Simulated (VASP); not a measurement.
# GaN2 (P6/mmm) in VASP: notebook

GaN2 is run at these levels: PBE; tasks: single point, relaxation of cell and atoms.

All numbers are computed with VASP 6.6.1; they aren't measurements. Logs are shortened: lines on timing, memory, paths and dates and some standing lists are left out, and cuts for length are marked.

**1. The cell of the first run**

Symmetry: P6/mmm, No. 191, hexagonal system. The conventional cell has a = 3.403 Å, b = 3.403 Å, c = 3.076 Å, α = 90.00°, β = 90.00°, γ = 120.00°. Within 3.5 Å of Ga (site symmetry 6/mmm) lie 12 N at 2.50 Å and 8 Ga at 3.08 to 3.40 Å. N (site symmetry -6m2) has 3 N at 1.96 Å and 6 Ga at 2.50 Å within 2.6 Å.

**2. Single point, PBE**

Input file INCAR:

```
SYSTEM = GaN2
ALGO     = Normal         ! electronic algorithm
EDIFF    = 1E-6           ! SCF threshold, eV
ENCUT    = 520            ! plane-wave cutoff, eV
GGA      = PE             ! functional
ISIF     = 2              ! what is computed and relaxed
ISMEAR   = 0              ! smearing method
LASPH    = .True.         ! aspherical terms in the spheres
LCHARG   = .True.         ! write CHGCAR
LELF     = .True.         ! ELF
LREAL    = .False.        ! projectors in reciprocal space
LVHAR    = .True.       
LWAVE    = .False.        ! write WAVECAR
NBANDS   = 18             ! bands
NELM     = 60             ! most SCF steps
PREC     = Accurate       ! precision mode
SIGMA    = 0.1            ! smearing width, eV
```

Input file KPOINTS:

```
k-points
0
Gamma
  15 15 14
  0 0 0
```

Input file POSCAR:

```
GaN2
1.0
    3.4032236890      0.0000000000      0.0000000000
   -1.7016118445      2.9472781695      0.0000000000
    0.0000000000      0.0000000000      3.0760345701
Ga N
1 2
Direct
    0.0000000000      0.0000000000      0.0000000000
    0.6666666667      0.3333333333      0.5000000000
    0.3333333333      0.6666666667      0.5000000000
```

Potentials or basis: VASP PAW PBE potentials, release 64 (Ga_d, N).

Command:

```bash
cat potpaw_PBE.64/Ga_d/POTCAR potpaw_PBE.64/N/POTCAR > POTCAR
mpirun -np 1 vasp_std > vasp.out
```

OUTCAR:

```text
SYSTEM = GaN2
   EDIFF = 1E-6
   ENCUT = 520
   GGA = PE
   ISIF = 2
   ISMEAR = 0
   LASPH = .True.
   LREAL = .False.
   NELM = 60
   PREC = Accurate

 ion  position               nearest neighbor table
   1  0.000  0.000  0.000-
   2  0.667  0.333  0.500-
   3  0.333  0.667  0.500-

  LATTYP: Found a hexagonal cell.
 ALAT       =     3.4032236890
 C/A-ratio  =     0.9038590616

  Lattice vectors:

 A1 = (   3.4032236890,   0.0000000000,   0.0000000000)
 A2 = (  -1.7016118445,   2.9472781695,   0.0000000000)
 A3 = (   0.0000000000,   0.0000000000,   3.0760345701)

Analysis of symmetry for initial positions (statically):
=====================================================================
 Subroutine PRICEL returns:
 Original cell was already a primitive cell.

 Routine SETGRP: Setting up the symmetry group for a
 hexagonal supercell.

 Subroutine GETGRP returns: Found 24 space group operations
 (whereof 24 operations were pure point group operations)
 out of a pool of 24 trial point group operations.

The static configuration has the point symmetry D_6h.

Analysis of symmetry for dynamics (positions and initial velocities):
=====================================================================
 Subroutine PRICEL returns:
 Original cell was already a primitive cell.

 Routine SETGRP: Setting up the symmetry group for a
 hexagonal supercell.

 Subroutine GETGRP returns: Found 24 space group operations
 (whereof 24 operations were pure point group operations)
 out of a pool of 24 trial point group operations.

The dynamic configuration has the point symmetry D_6h.

 Subroutine INISYM returns: Found 24 space group operations
 (whereof 24 operations are pure point group operations),
 and found     1 'primitive' translations

----------------------------------------------------------------------------------------

                                     Primitive cell

  volume of cell :      30.8534

  direct lattice vectors                    reciprocal lattice vectors
     3.403223689  0.000000000  0.000000000     0.293839045  0.169648052  0.000000000
    -1.701611844  2.947278170  0.000000000     0.000000000  0.339296104  0.000000000
     0.000000000  0.000000000  3.076034570     0.000000000  0.000000000  0.325093876

  length of vectors
     3.403223689  3.403223689  3.076034570     0.339296104  0.339296104  0.325093876

  position of ions in fractional coordinates (direct lattice)
     0.000000000  0.000000000  0.000000000
     0.666666667  0.333333333  0.500000000
     0.333333333  0.666666667  0.500000000

  ion indices of the primitive-cell ions
   primitive index   ion index
                 1           1
                 2           2
                 3           3

----------------------------------------------------------------------------------------

 KPOINTS: k-points

Automatic generation of k-mesh.
 Grid dimensions read from file:
 generate k-points for:   15   15   14

 Generating k-lattice:

  Cartesian coordinates                     Fractional coordinates (reciprocal lattice)
     0.019589270  0.011309870  0.000000000     0.066666667  0.000000000  0.000000000
     0.000000000  0.022619740  0.000000000     0.000000000  0.066666667  0.000000000
     0.000000000  0.000000000  0.023220991     0.000000000  0.000000000  0.071428571

  Length of vectors
     0.022619740  0.022619740  0.023220991

  Shift w.r.t. Gamma in fractional coordinates (k-lattice)
     0.000000000  0.000000000  0.000000000

 Subroutine IBZKPT returns following result:
 ===========================================

 Found    216 irreducible k-points:

 Following reciprocal coordinates:
            Coordinates               Weight
  0.000000  0.000000  0.000000      1.000000
  0.066667  0.000000  0.000000      6.000000
  0.133333  0.000000  0.000000      6.000000
  0.200000  0.000000  0.000000      6.000000
  0.266667  0.000000  0.000000      6.000000
  0.333333  0.000000  0.000000      6.000000
[... 16 lines left out ...]
  0.333333  0.200000  0.000000     12.000000
  0.400000  0.200000  0.000000      6.000000
 [... further k-points ...]
   k-points           NKPTS =    216   k-points in BZ     NKDIM =    216   number of bands    NBANDS=     18
   number of dos      NEDOS =    301   number of ions     NIONS =      3
   total plane-waves  NPLWV =  18816
   dimension x,y,z NGX =    28 NGY =   28 NGZ =   24
   dimension x,y,z NGXF=    56 NGYF=   56 NGZF=   48
   ions per type =               1   2
   NGX,Y,Z   is equivalent  to a cutoff of  13.68, 13.68, 12.97 a.u.
   NGXF,Y,Z  is equivalent  to a cutoff of  27.36, 27.36, 25.94 a.u.
 SYSTEM =  GaN2
   PREC   = accura    normal or accurate (medium, high low for compatibility)
   ISTART =      0    job   : 0-new  1-cont  2-samecut
   ICHARG =      2    charge: 1-file 2-atom 10-const
   ISPIN  =      1    spin polarized calculation?
   LNONCOLLINEAR =      F non collinear calculations
   LSORBIT =      F    spin-orbit coupling
   LASPH  =      T    aspherical Exc in radial PAW
   ENCUT  =  520.0 eV  38.22 Ry    6.18 a.u.   6.33  6.33  5.72*2*pi/ulx,y,z
   NELM   =     60;   NELMIN=  2; NELMDL= -5     # of ELM steps
   EDIFF  = 0.1E-05   stopping-criterion for ELM
   LREAL  =      F    real-space projection
   EDIFFG = 0.1E-04   stopping-criterion for IOM
   NSW    =      0    number of steps for IOM
   IBRION =     -1    ionic relax: 0-MD 1-quasi-New 2-CG
   NFREE  =      0    steps in history (QN), initial steepest desc. (CG)
   ISIF   =      2    stress and relaxation
   ISYM   =      2    0-nonsym 1-usesym 2-fastsym
   POTIM  = 0.5000    time-step for ionic-motion
   TEBEG  =    0.0;   TEEND  =   0.0 temperature during run
   PSTRESS=    0.0 pullay stress
   NELECT =      23.0000    total number of electrons
   NUPDOWN=      -1.0000    fix difference up-down
   EMIN   =  10.00;   EMAX   =-10.00  energy-range for DOS
   EFERMI =   0.00;   METHOD = LEGACY
   ISMEAR =     0;   SIGMA  =   0.10  broadening in eV -4-tet -1-fermi 0-gaus
   EFERMI_NEDOS =   21; number of points for ismear=-14 and -15
   IALGO  =     38    algorithm
   IMIX   =      4    mixing-type and parameters
     AMIX     =   0.40;   BMIX     =  1.00
     AMIX_MAG =   1.60;   BMIX_MAG =  1.00
  volume/ion in A,a.u.               =      10.28        69.40
  Fermi-wavevector in a.u.,A,eV,Ry     =   1.484396  2.805102 29.979513  2.203432
  Thomas-Fermi vector in A             =   2.597938
   LORBIT       =      0    0 simple, 1 ext, 2 COOP (PROOUT), +10 PAW based schemes
   GGA     = PE    functional components
   LHFCALC =     F    Hartree Fock is set to
   AEXX    =    0.0000 exact exchange contribution
   IVDW    =     0    specifies the selected vdW correction
   LEPSILON=     F    determine dielectric tensor
   LRPA    =     F    only Hartree local field effects (RPA)
 non-spin polarized calculation
 Gauss-broadening in eV      SIGMA  =   0.10
  energy-cutoff  :      520.00
  volume of cell :       30.85
 maximum number of plane-waves:       851
 NGX is ok and might be reduce to    28
   NGX = 13   NGY = 13   NGZ = 11

 number of electron      23.0000003 magnetization

 Free energy of the ion-electron system (eV)
  ---------------------------------------------------
  ext. energy  EPLUGINS =         0.00000000
  ---------------------------------------------------
  free energy    TOTEN  =       -13.28888150 eV

  energy without entropy =      -13.28114616  energy(sigma->0) =      -13.28501383

 E-fermi :   6.3123     XC(G=0): -12.1113

 val. band max:        6.3098080184   @ k =   0.4000   0.2000   0.2857
 cond. band min:       6.3253032107   @ k =   0.2000   0.2000   0.5000
 fundamental gap:      0.0154951924
 Fermi energy:         6.3122516721

 k-point     1 :       0.0000    0.0000    0.0000
  band No.  band energies     occupation
      1     -12.0383      2.00000
      2      -8.5919      2.00000
      3      -8.5146      2.00000
      4      -8.5146      2.00000
      5      -8.4216      2.00000
      6      -8.4216      2.00000
[... 10 lines left out ...]
     17      16.7394      0.00000
     18      18.2090      0.00000

 k-point     2 :       0.0667    0.0000    0.0000
  band No.  band energies     occupation
      1     -11.9814      2.00000
      2      -8.5903      2.00000
      3      -8.5207      2.00000
      4      -8.5102      2.00000
      5      -8.4245      2.00000
      6      -8.4220      2.00000
[... 10 lines left out ...]
     17      16.7201      0.00000
     18      18.0686      0.00000

 k-point     3 :       0.1333    0.0000    0.0000
  band No.  band energies     occupation
      1     -11.8119      2.00000
      2      -8.5864      2.00000
      3      -8.5380      2.00000
      4      -8.4978      2.00000
      5      -8.4328      2.00000
      6      -8.4232      2.00000
[... 10 lines left out ...]
     17      16.8185      0.00000
     18      17.6725      0.00000

 k-point     4 :       0.2000    0.0000    0.0000
  band No.  band energies     occupation
      1     -11.5342      2.00000
      2      -8.5851      2.00000
      3      -8.5621      2.00000
      4      -8.4793      2.00000
      5      -8.4448      2.00000
      6      -8.4250      2.00000
[... 10 lines left out ...]
     17      17.1001      0.00000
     18      17.1775      0.00000

 k-point     5 :       0.2667    0.0000    0.0000
  band No.  band energies     occupation
      1     -11.1567      2.00000
      2      -8.6103      2.00000
      3      -8.5706      2.00000
      4      -8.4584      2.00000
      5      -8.4578      2.00000
      6      -8.4270      2.00000
[... 10 lines left out ...]
     17      16.4684      0.00000
     18      17.4913      0.00000

 k-point     6 :       0.3333    0.0000    0.0000
  band No.  band energies     occupation
      1     -10.6965      2.00000
      2      -8.6615      2.00000
      3      -8.5724      2.00000
      4      -8.4712      2.00000
      5      -8.4369      2.00000
      6      -8.4289      2.00000
[... 10 lines left out ...]
     17      15.8920      0.00000
     18      17.4554      0.00000

 k-point     7 :       0.4000    0.0000    0.0000
  band No.  band energies     occupation
      1     -10.1913      2.00000
      2      -8.7500      2.00000
      3      -8.5789      2.00000
      4      -8.4810      2.00000
      5      -8.4305      2.00000
      6      -8.4203      2.00000
[... 10 lines left out ...]
     17      15.4594      0.00000
     18      17.2118      0.00000

 k-point     8 :       0.4667    0.0000    0.0000
  band No.  band energies     occupation
      1      -9.7557      2.00000
      2      -8.8973      2.00000
      3      -8.5859      2.00000
      4      -8.4864      2.00000
      5      -8.4313      2.00000
      6      -8.4112      2.00000
[... 10 lines left out ...]
     17      15.2288      0.00000
     18      17.0174      0.00000
[... 229 lines left out ...]
     17      15.1492      0.00000
     18      18.4386      0.00000

 k-point    20 :       0.4000    0.1333    0.0000
  band No.  band energies     occupation
      1      -9.6238      2.00000
      2      -8.8824      2.00000
      3      -8.5838      2.00000
      4      -8.4821      2.00000
      5      -8.4384      2.00000
      6      -8.3741      2.00000
[... 10 lines left out ...]
     17      14.9159      0.00000
     18      18.3088      0.00000

 k-point    21 :       0.2000    0.2000    0.0000
  band No.  band energies     occupation
      1     -10.5927      2.00000
      2      -8.6636      2.00000
      3      -8.5745      2.00000
      4      -8.4677      2.00000
      5      -8.4359      2.00000
      6      -8.4147      2.00000
[... 10 lines left out ...]
     17      15.5785      0.00000
     18      18.9581      0.00000

 k-point    22 :       0.2667    0.2000    0.0000
  band No.  band energies     occupation
      1     -10.1253      2.00000
      2      -8.7213      2.00000
      3      -8.5760      2.00000
      4      -8.4732      2.00000
      5      -8.4410      2.00000
      6      -8.3809      2.00000
[... 10 lines left out ...]
     17      15.0788      0.00000
     18      19.1509      0.00000

 k-point    23 :       0.3333    0.2000    0.0000
  band No.  band energies     occupation
      1      -9.6566      2.00000
      2      -8.8142      2.00000
      3      -8.5804      2.00000
      4      -8.4765      2.00000
      5      -8.4449      2.00000
      6      -8.3390      2.00000
[... 10 lines left out ...]
     17      14.7419      0.00000
     18      19.0635      0.00000

 k-point    24 :       0.4000    0.2000    0.0000
  band No.  band energies     occupation
      1      -9.3909      2.00000
      2      -8.9110      2.00000
      3      -8.5834      2.00000
      4      -8.4775      2.00000
      5      -8.4464      2.00000
      6      -8.3105      2.00000
[... 10 lines left out ...]
     17      14.6232      0.00000
     18      19.0010      0.00000

 [... further k-points ...]

------------------------ aborting loop because EDIFF is reached ----------------------------------------

  FORCE on cell =-STRESS in cart. coord.  units (eV):
  Direction    XX          YY          ZZ          XY          YZ          ZX
  --------------------------------------------------------------------------------------
  -------------------------------------------------------------------------------------
  Total        0.0262298      0.0262298      0.0052467      0.0000000      0.0000000      0.0000000
  in kB        1.3620809      1.3620809      0.2724530      0.0000000      0.0000000      0.0000000
  external PRESSURE =       0.9988716 kB  Pullay stress =       0.0000000 kB

 VOLUME and BASIS-vectors are now :
 -----------------------------------------------------------------------------
  energy-cutoff  :      520.00
  volume of cell :       30.85
      direct lattice vectors                 reciprocal lattice vectors
     3.403223689  0.000000000  0.000000000     0.293839045  0.169648052  0.000000000
    -1.701611844  2.947278170  0.000000000     0.000000000  0.339296104  0.000000000
     0.000000000  0.000000000  3.076034570     0.000000000  0.000000000  0.325093876

 POSITION                                       TOTAL-FORCE (eV/Angst)
 -----------------------------------------------------------------------------------
      0.00000      0.00000      0.00000         0.000000     -0.000000      0.000000
      1.70161      0.98243      1.53802         0.000000     -0.000000      0.000000
     -0.00000      1.96485      1.53802        -0.000000      0.000000     -0.000000
 -----------------------------------------------------------------------------------
    total drift:                               -0.000000      0.000000     -0.000000

  FREE ENERGIE OF THE ION-ELECTRON SYSTEM (eV)
  ---------------------------------------------------
  free  energy   TOTEN  =       -13.2888814998 eV

  energy  without entropy=      -13.2811461599  energy(sigma->0) =      -13.28501383
```

It took 65 s on 1 thread of Intel Xeon Platinum 8488C (Sapphire Rapids), shared host; peak memory 0.23 GiB.

Results:

| Item | Value |
| --- | --- |
| Free energy | -13.2889 eV |
| Pressure | 0.1 GPa |
| Band gap on the k mesh | zero (an odd number of electrons rules out a gap without spin polarisation) |

**3. Relaxation of cell and atoms, PBE**

This run uses another cell than the first one, of 10.32 Å³/atom.

Input file INCAR:

```
PREC     = Accurate       # precision mode
ENCUT    = 600            # plane-wave cutoff, eV
EDIFF    = 1E-6           # SCF threshold, eV
ISMEAR   = 0              # smearing method
SIGMA    = 0.1            # smearing width, eV
LREAL    = False          # projectors in reciprocal space
LASPH    = True           # aspherical terms in the spheres
NELM     = 100            # most SCF steps
ALGO     = Normal         # electronic algorithm
ISIF     = 3              # what is computed and relaxed
LWAVE    = False          # write WAVECAR
LCHARG   = False          # write CHGCAR
GGA      = PE             # functional
IBRION   = 2              # ionic algorithm
NSW      = 80             # ionic steps
EDIFFG   = -0.01          # ionic threshold
```

Input file KPOINTS:

```
regular mesh
0
Gamma
  15 15 14
```

Input file POSCAR:

```
GaN2
1.0
    3.4064626650      0.0000000000      0.0000000000
   -1.7032313325      2.9500832050      0.0000000000
    0.0000000000      0.0000000000      3.0820522240
Ga N
1 2
Direct
    0.0000000000      0.0000000000      0.0000000000
    0.6666666667      0.3333333333      0.5000000000
    0.3333333333      0.6666666667      0.5000000000
```

Potentials or basis: VASP PAW PBE potentials, release 64 (Ga_d, N).

Command:

```bash
cat potpaw_PBE.64/Ga_d/POTCAR potpaw_PBE.64/N/POTCAR > POTCAR
mpirun -np 1 vasp_std > vasp.out
```

Run time: 2.9 min. Hardware: 1 thread of Intel Xeon Platinum 8488C (Sapphire Rapids), shared host; peak memory 0.25 GiB.

It converged, with:

```yaml
Free_energy: -13.2930 eV
Relaxed_volume: 10.29 Å³/atom
Relaxed_cell: a = 3.402 Å, b = 3.402 Å, c = 3.079 Å, α = 90.00°, β = 90.00°, γ = 120.00°
Space_group_after_relaxing_to_0.1_Å: P6/mmm (No. 191)
Energy_gained_by_relaxing: 0.0 meV/atom
Ionic_steps: 4
Pressure_after_relaxing: 0.0 GPa
Band_gap_on_the_k_mesh: zero (an odd number of electrons rules out a gap without spin polarisation)
```

Stress tensor (GPa, compression positive):
```
 0.13  0.00  0.00
 0.00  0.13  0.00
 0.00  0.00 -0.11
```

Step by step:
| step | energy change (eV) | largest force (eV/Å) | pressure (GPa) | volume (Å³) |
| --- | --- | --- | --- | --- |
| 1 | 0.0000 | 0.0000 | -0.44 | 30.97 |
| 2 | -0.0001 | 0.0000 | 0.15 | 30.85 |
| 3 | -0.0001 | 0.0000 | -0.03 | 30.87 |
| 4 | -0.0001 | 0.0000 | 0.05 | 30.87 |

Final structure:
```xyz
3
Lattice="3.4024 0.0000 0.0000 -1.7012 2.9465 0.0000 0.0000 0.0000 3.0791" Properties=species:S:1:pos:R:3 pbc="T T T"
Ga    0.0000    0.0000    0.0000
N     1.7012    0.9822    1.5396
N     0.0000    1.9644    1.5396
```

Levels at points of the mesh, in eV from the Fermi level:
```tsv
k point	band 8	band 9	band 10	band 11	band 12	band 13	band 14	band 15
(0.00, 0.00, 0.00)	-4.61	-4.61	-3.96	-2.46	-0.52	-0.52	1.22	8.22
(0.00, 0.00, 0.50)	-9.06	-4.39	-4.39	-0.09	0.73	0.73	3.95	4.10
```
